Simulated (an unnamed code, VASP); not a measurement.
## One calculation of Ta, two programs

```xyz
1
Lattice="-1.5800 1.6402 1.4762 1.5800 -1.6402 1.4762 1.5800 1.6402 -1.4762" Properties=species:S:1:pos:R:3 pbc="T T T"
Ta    0.0000    0.0000    0.0000
```

Change from the starting cell: normal strain along x -0.0367, normal strain along z -0.1000.

Alike in both runs: task single point; functional PBEsol; k mesh 20 × 20 × 20; occupations gaussian, width 0.15 eV; no spin polarisation.

|  | VASP | unnamed code |
| --- | --- | --- |
| version | VASP 6.6.1 | unnamed code |
| potentials or method | VASP PAW PBE potentials, release 64 (Ta_pv) | scalar-relativistic, plane waves, PAW |
| plane-wave cutoff (eV) | 520 | 420 |
| valence electrons in the cell | 11 | 13 |

|  | VASP | unnamed code | unnamed code less VASP |
| --- | --- | --- | --- |
| gap on the k mesh at the Fermi level (eV) | none | none | - |
| pressure (GPa) | 40.1 | 39.4 | -0.73 |
| traceless stress, the component that is largest in VASP (GPa) | 7.50 | 7.47 | -0.032 |

VASP's potentials were made for PBE, not for PBEsol, and the unnamed code warns of the same on its side. A gap of «none» marks a metal or a gap that the smearing closes. Both programs put the cell under a high pressure, so it lies far from rest at this level. VASP's potentials hold 11 valence electrons a cell and the unnamed code's 13, so a difference there can come from the potentials and not from the codes.

Neither program's run includes spin-orbit coupling.

How long it took:

- unnamed code: 9.4 s of wall time on 1 thread of an Arm Neoverse V2, started by `dft run input.yaml --threads 1 --pin off --max-ram 2048MiB --backend cpu --events-out ev --progress --plain --runs-dir out`.

Each run was timed once on a shared host, so it is rough. A run may also have computed things that aren't shown. The unnamed code was a development build.
